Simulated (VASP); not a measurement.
Here is a VASP 6.6.1 calculation.

File POSCAR:

```
Si
1.0
    2.5600190254      0.0000000000      0.0000000000
   -1.2800095127      2.2170415101      0.0000000000
    0.0000000000      0.0000000000      4.6897522617
Si
2
Direct
    0.3333333333      0.6666666667      0.2500000000
    0.6666666667      0.3333333333      0.7500000000
```

Contents of INCAR.step1:

```
SYSTEM = Si
  PREC = Accurate
  ENCUT = 520
  ISMEAR = 0
  SIGMA = 0.15
  LREAL = .False.
  LASPH = .True.
  NELM = 100
  NBANDS = 11
  GGA = PE
  ALGO = Normal
  EDIFF = 1E-4
  LWAVE = .True.
  LCHARG = .False.
```

INCAR.step2

```
SYSTEM = Si
  PREC = Accurate
  ENCUT = 520
  EDIFF = 1E-7
  ISMEAR = 0
  SIGMA = 0.15
  LREAL = .False.
  LASPH = .True.
  NELM = 100
  ALGO = Normal
  ISIF = 2
  LWAVE = .False.
  LCHARG = .True.
  METAGGA = R2SCAN
  LMIXTAU = .True.
  LELF = .True.
  LVHAR = .True.
  NBANDS = 11
  ISTART = 1
```

The input KPOINTS:

```
regular mesh
0
Gamma
  24 24 14
  0 0 0
```

Potentials or basis: VASP PAW PBE potentials, release 64 (Si).

Launch:

```console
$ cat potpaw_PBE.64/Si/POTCAR > POTCAR
$ cp INCAR.step1 INCAR
$ mpirun -np 1 vasp_std > vasp.out
$ cp INCAR.step2 INCAR
$ mpirun -np 1 vasp_std > vasp.out
```

Problem. Predict the band gap on the k mesh.

Solution. Zero (bands 4 and 5 overlap by 13.20 eV).

Problem. Predict the pressure.

Solution. 3.9 GPa.

Stress tensor (GPa, compression positive):
```
5.75 0.00 0.00
0.00 5.75 0.00
0.00 0.00 0.29
```

Caveat: the cell differs from its parent crystal (strain -0.030 along x and y, +0.030 along z); the stress differs along the axes, from 0 to 6 GPa; the PAW data sets were made with another functional, which shifts forces and pressure a little.

The r2SCAN single point behind this (2 atoms in its input) took 4.4 min of wall time on one MPI rank of Intel Xeon Platinum 8488C (Sapphire Rapids). The host was shared with other jobs.
